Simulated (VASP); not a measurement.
# V (I4/mmm) in VASP: electric field gradients with PBE

Aim: the electric field gradients of V with PBE.

Everything below comes from runs of VASP 6.6.1. Logs are shortened: lines on timing, memory, paths and dates and some standing lists are left out, and cuts for length are marked.

## (1) The cell of the first run

It takes space group I4/mmm (No. 139, tetragonal). Conventional cell: a = 2.753 Å, b = 2.753 Å, c = 3.817 Å, α = 90.00°, β = 90.00°, γ = 90.00°. V (site symmetry 4/mmm) has 12 V at 2.73 to 2.75 Å within 3.6 Å.

## (2) Electric field gradients, PBE, collinear spin, ferromagnetic start (x and y stretched by +2 %, z held)

Input file INCAR:

```
SYSTEM = V
  PREC = Accurate
  ENCUT = 520
  EDIFF = 1E-8
  ISMEAR = -1
  SIGMA = 0.05
  LREAL = .FALSE.
  LASPH = .TRUE.
  NELM = 150
  ALGO = Normal
  ISIF = 2
  LWAVE = .FALSE.
  LCHARG = .FALSE.
  ISPIN = 2
  MAGMOM = 1.5
  LORBIT = 11
  LMAXMIX = 4
  GGA = PE
  LEFG = .TRUE.
  NBANDS = 16
```

Input file KPOINTS:

```
regular mesh
0
G
  19 19 19
  0 0 0
```

Input file POSCAR:

```
V
1.0
    0.0000000000      1.9464541209      1.9082883538
    1.9464541209      0.0000000000      1.9082883538
    1.9464541209      1.9464541209      0.0000000000
V
1
Direct
    0.0000000000      0.0000000000      0.0000000000
```

Potentials or basis: VASP PAW PBE potentials, release 64 (V_sv).

Command:

```bash
$ cat potpaw_PBE.64/V_sv/POTCAR > POTCAR
$ mpirun -np 1 vasp_std > vasp.out
```

OUTCAR:

```text
SYSTEM = V
   PREC = Accurate
   ENCUT = 520
   EDIFF = 1E-8
   ISMEAR = -1
   LREAL = .FALSE.
   LASPH = .TRUE.
   NELM = 150
   ISIF = 2
   ISPIN = 2
   LORBIT = 11
   GGA = PE

 ion  position               nearest neighbor table
   1  0.000  0.000  0.000-

  LATTYP: Found a body centered tetragonal cell.
 ALAT       =     2.7527018163
 C/A-ratio  =     1.3864838847

  Lattice vectors:

 A1 = (   0.0000000000,  -1.9464541209,  -1.9082883538)
 A2 = (   0.0000000000,   1.9464541209,  -1.9082883538)
 A3 = (   1.9464541209,   0.0000000000,   1.9082883538)

Analysis of symmetry for initial positions (statically):
=====================================================================
 Subroutine PRICEL returns:
 Original cell was already a primitive cell.

 Routine SETGRP: Setting up the symmetry group for a
 body centered tetragonal supercell.

 Subroutine GETGRP returns: Found 16 space group operations
 (whereof 16 operations were pure point group operations)
 out of a pool of 16 trial point group operations.

The static configuration has the point symmetry D_4h.

Analysis of symmetry for dynamics (positions and initial velocities):
=====================================================================
 Subroutine PRICEL returns:
 Original cell was already a primitive cell.

 Routine SETGRP: Setting up the symmetry group for a
 body centered tetragonal supercell.

 Subroutine GETGRP returns: Found 16 space group operations
 (whereof 16 operations were pure point group operations)
 out of a pool of 16 trial point group operations.

The dynamic configuration has the point symmetry D_4h.

Analysis of structural, dynamic, and magnetic symmetry:
=====================================================================
 Subroutine PRICEL returns:
 Original cell was already a primitive cell.

 Routine SETGRP: Setting up the symmetry group for a
 body centered tetragonal supercell.

 Subroutine GETGRP returns: Found 16 space group operations
 (whereof 16 operations were pure point group operations)
 out of a pool of 16 trial point group operations.

The overall configuration has the point symmetry D_4h.

 Subroutine INISYM returns: Found 16 space group operations
 (whereof 16 operations are pure point group operations),
 and found     1 'primitive' translations

----------------------------------------------------------------------------------------

                                     Primitive cell

  volume of cell :      14.4598

  direct lattice vectors                    reciprocal lattice vectors
     0.000000000  1.946454121  1.908288354    -0.256877362  0.256877362  0.262014909
     1.946454121  0.000000000  1.908288354     0.256877362 -0.256877362  0.262014909
     1.946454121  1.946454121  0.000000000     0.256877362  0.256877362 -0.262014909

  length of vectors
     2.725848141  2.725848141  2.752701816     0.447910450  0.447910450  0.447910450

  position of ions in fractional coordinates (direct lattice)
     0.000000000  0.000000000  0.000000000

  ion indices of the primitive-cell ions
   primitive index   ion index
                 1           1

----------------------------------------------------------------------------------------

 KPOINTS: regular mesh

Automatic generation of k-mesh.
 Grid dimensions read from file:
 generate k-points for:   19   19   19

 Generating k-lattice:

  Cartesian coordinates                     Fractional coordinates (reciprocal lattice)
    -0.013519861  0.013519861  0.013790258     0.052631579  0.000000000  0.000000000
     0.013519861 -0.013519861  0.013790258     0.000000000  0.052631579  0.000000000
     0.013519861  0.013519861 -0.013790258    -0.000000000 -0.000000000  0.052631579

  Length of vectors
     0.023574234  0.023574234  0.023574234

[... 39 lines left out ...]
   dimension x,y,z NGXF=    40 NGYF=   40 NGZF=   40
   ions per type =               1
   NGX,Y,Z   is equivalent  to a cutoff of  12.20, 12.20, 12.08 a.u.
   NGXF,Y,Z  is equivalent  to a cutoff of  24.40, 24.40, 24.16 a.u.
 SYSTEM =  V
   PREC   = accura    normal or accurate (medium, high low for compatibility)
   ISTART =      0    job   : 0-new  1-cont  2-samecut
   ICHARG =      2    charge: 1-file 2-atom 10-const
   ISPIN  =      2    spin polarized calculation?
   LNONCOLLINEAR =      F non collinear calculations
   LSORBIT =      F    spin-orbit coupling
   LASPH  =      T    aspherical Exc in radial PAW
   ENCUT  =  520.0 eV  38.22 Ry    6.18 a.u.   5.07  5.07  5.12*2*pi/ulx,y,z
   NELM   =    150;   NELMIN=  2; NELMDL= -5     # of ELM steps
   EDIFF  = 0.1E-07   stopping-criterion for ELM
   LREAL  =      F    real-space projection
   EDIFFG = 0.1E-06   stopping-criterion for IOM
   NSW    =      0    number of steps for IOM
   IBRION =     -1    ionic relax: 0-MD 1-quasi-New 2-CG
   NFREE  =      0    steps in history (QN), initial steepest desc. (CG)
   ISIF   =      2    stress and relaxation
   ISYM   =      2    0-nonsym 1-usesym 2-fastsym
   POTIM  = 0.5000    time-step for ionic-motion
   TEBEG  =    0.0;   TEEND  =   0.0 temperature during run
   PSTRESS=    0.0 pullay stress
   NELECT =      13.0000    total number of electrons
   NUPDOWN=      -1.0000    fix difference up-down
   EMIN   =  10.00;   EMAX   =-10.00  energy-range for DOS
   EFERMI =   0.00;   METHOD = LEGACY
   ISMEAR =    -1;   SIGMA  =   0.05  broadening in eV -4-tet -1-fermi 0-gaus
   EFERMI_NEDOS =   21; number of points for ismear=-14 and -15
   IALGO  =     38    algorithm
   IMIX   =      4    mixing-type and parameters
     AMIX     =   0.40;   BMIX     =  1.00
     AMIX_MAG =   1.60;   BMIX_MAG =  1.00
  volume/ion in A,a.u.               =      14.46        97.58
  Fermi-wavevector in a.u.,A,eV,Ry     =   1.580042  2.985846 33.967370  2.496531
  Thomas-Fermi vector in A             =   2.680329
   LORBIT       =     11    0 simple, 1 ext, 2 COOP (PROOUT), +10 PAW based schemes
   GGA     = PE    functional components
   LHFCALC =     F    Hartree Fock is set to
   AEXX    =    0.0000 exact exchange contribution
   IVDW    =     0    specifies the selected vdW correction
   LEPSILON=     F    determine dielectric tensor
   LRPA    =     F    only Hartree local field effects (RPA)
 spin polarized calculation
  energy-cutoff  :      520.00
  volume of cell :       14.46
 maximum number of plane-waves:       399
   NGX = 11   NGY = 11   NGZ = 11

 number of electron      12.9999992 magnetization       0.0000014

 number of electron      12.9999992 magnetization      -0.0000272

 Free energy of the ion-electron system (eV)
  ---------------------------------------------------
  ext. energy  EPLUGINS =         0.00000000
  ---------------------------------------------------
  free energy    TOTEN  =        -8.74873083 eV

  energy without entropy =       -8.73390578  energy(sigma->0) =       -8.74131830

 E-fermi :   9.1374     XC(G=0): -12.5276

 val. band max:        9.1373319984   @ k =  -0.4211   0.0000   0.1579
 cond. band min:       9.1451296279   @ k =   0.3684   0.1053   0.2632
 fundamental gap:      0.0077976295
 Fermi energy:         9.1374261002

 spin component 1

 k-point     1 :       0.0000    0.0000    0.0000
  band No.  band energies     occupation
      1     -54.9703      1.00000
      2     -28.3806      1.00000
      3     -28.3791      1.00000
      4     -28.3791      1.00000
      5       2.4292      1.00000
      6       9.2584      0.08172
[... 435 lines left out ...]
      5       4.8333      1.00000
      6       8.5405      0.99999
[... 8 lines left out ...]
     15      33.8185      0.00000
     16      34.1167      0.00000

 [... further k-points ...]

 spin component 2

 k-point     1 :       0.0000    0.0000    0.0000
  band No.  band energies     occupation
      1     -54.9703      1.00000
      2     -28.3806      1.00000
      3     -28.3791      1.00000
      4     -28.3791      1.00000
      5       2.4291      1.00000
      6       9.2584      0.08175
[... 435 lines left out ...]
      5       4.8333      1.00000
      6       8.5405      0.99999
[... 8 lines left out ...]
     15      33.8184      0.00000
     16      34.1167      0.00000

 [... further k-points ...]
[... 5 lines left out ...]
  --------------------------------------------------------------------------------------
  -------------------------------------------------------------------------------------
  Total       -0.4406587     -0.4406587     -0.8306507      0.0000000     -0.0000000      0.0000000
  in kB      -48.8259335    -48.8259335    -92.0378985      0.0000000     -0.0000000      0.0000000
  external PRESSURE =     -63.2299218 kB  Pullay stress =       0.0000000 kB

 VOLUME and BASIS-vectors are now :
 -----------------------------------------------------------------------------
  energy-cutoff  :      520.00
  volume of cell :       14.46
      direct lattice vectors                 reciprocal lattice vectors
     0.000000000  1.946454121  1.908288354    -0.256877362  0.256877362  0.262014909
     1.946454121  0.000000000  1.908288354     0.256877362 -0.256877362  0.262014909
     1.946454121  1.946454121  0.000000000     0.256877362  0.256877362 -0.262014909

 POSITION                                       TOTAL-FORCE (eV/Angst)
 -----------------------------------------------------------------------------------
      0.00000      0.00000      0.00000         0.000000     -0.000000      0.000000
 -----------------------------------------------------------------------------------
    total drift:                               -0.000000     -0.000000     -0.000000

  FREE ENERGIE OF THE ION-ELECTRON SYSTEM (eV)
  ---------------------------------------------------
  free  energy   TOTEN  =        -8.7487308274 eV

  energy  without entropy=       -8.7339057780  energy(sigma->0) =       -8.74131830

 Electric field gradients (V/A^2)
---------------------------------------------------------------------
 ion       V_xx      V_yy      V_zz      V_xy      V_xz      V_yz
---------------------------------------------------------------------
   1      -2.140    -2.140     4.280     0.000     0.002     0.002
---------------------------------------------------------------------

 Electric field gradients after diagonalization (V/A^2)
 (convention: |V_zz| > |V_xx| > |V_yy|)
----------------------------------------------------------------------
 ion       V_xx      V_yy      V_zz     asymmetry (V_yy - V_xx)/ V_zz
----------------------------------------------------------------------
   1      -2.140    -2.140     4.280       0.000
----------------------------------------------------------------------

           NMR quadrupolar parameters

 Cq : quadrupolar parameter    Cq=e*Q*V_zz/h
 eta: asymmetry parameters     (V_yy - V_xx)/ V_zz
 Q  : nuclear electric quadrupole moment in mb (millibarn)
----------------------------------------------------------------------
 ion       Cq(MHz)       eta       Q (mb)
----------------------------------------------------------------------
   1       0.010       0.000       1.000
----------------------------------------------------------------------

 total charge

# of ion       s       p       d       tot
------------------------------------------
    1        2.330   6.211   2.987  11.527

 magnetization (x)

# of ion       s       p       d       tot
------------------------------------------
    1       -0.000  -0.000  -0.000  -0.000
```

Run time: 3.9 min. Hardware: 1 thread of AMD EPYC 7R13, shared host; peak memory 0.25 GiB.

What came out:

| Property | Result |
| --- | --- |
| Free energy | -8.7487 eV |
| Pressure | -6.3 GPa |
| Net moment | 0.00 μB per cell |
| Largest electric field gradient by atom | V +4.3 V/Å² |
| Valence electrons inside the program's atomic spheres | V 11.53 |

Stress tensor (GPa, compression positive):
```
-4.88  0.00  0.00
 0.00 -4.88  0.00
 0.00  0.00 -9.20
```

Electric field gradients, principal values (V/Å²):
| atom | least | middle | greatest (by size) |
| --- | --- | --- | --- |
| 1 V | -2.140 | -2.140 | 4.280 |

Caveat: the cell differs from its parent crystal (x and y stretched by +2 %, z held); the cell stands under tension; without QUAD_EFG the Cq values of the log hold for a quadrupole moment of 1 mb, not for the nuclei.
